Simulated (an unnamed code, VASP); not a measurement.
**ZrTi3C4 in VASP and in the unnamed code**

```
Zr Ti C
1.0
     3.39794   -4.80541    0.00000
     3.39794    4.80541    0.00000
     0.00000    0.00000    3.39794
Zr Ti C
1 3 4
Direct
  0.50000 0.50000 0.00000
  0.00000 0.00000 0.00000
  0.00000 0.50000 0.50000
  0.50000 0.00000 0.50000
  0.75000 0.25000 0.00000
  0.25000 0.75000 0.00000
  0.75000 0.75000 0.50000
  0.25000 0.25000 0.50000
```

Alike in both runs: task relaxation of cell and atoms; functional PBE; k mesh 4 × 4 × 6; occupations gaussian, width 0.1 eV; no spin polarisation.

|  | VASP | unnamed code |
| --- | --- | --- |
| version | VASP 6.6.1 | unnamed code |
| potentials or method | VASP PAW PBE potentials, release 64 (Zr_sv, Ti_sv, C) | scalar-relativistic, plane waves, PAW |
| plane-wave cutoff (eV) | 600 | 420 |
| valence electrons in the cell | 64 | 64 |

VASP gave:

```
gap on the k mesh at the Fermi level, each at its own relaxed structure (eV)  : none
relaxed volume (Å³/atom)                                                      : 10.93
relaxed length of the cell vector where the two differ most in proportion (Å) : 3.148
```

**Question.** What did the unnamed code give for the same quantities?

**Answer.** gap on the k mesh at the Fermi level, each at its own relaxed structure (eV): none; relaxed volume (Å³/atom): 10.94; relaxed length of the cell vector where the two differ most in proportion (Å): 3.149.

A gap of «none» marks a metal or a gap that the smearing closes.

Noted on VASP's run: the volume moved by over 15 %.

How long it took:

- unnamed code: 51 s of wall time on 1 thread of an Arm Neoverse V1, started by `dft run input.yaml --threads 1 --pin off --max-ram 2560MiB --backend cpu --events-out ev --progress --plain --runs-dir out`.

Each time is that of a single run on a host shared with other jobs, which can slow it. The unnamed code's time covers its whole relaxation, of 6 steps. The unnamed code was a development build. These times show the scale of the cost.
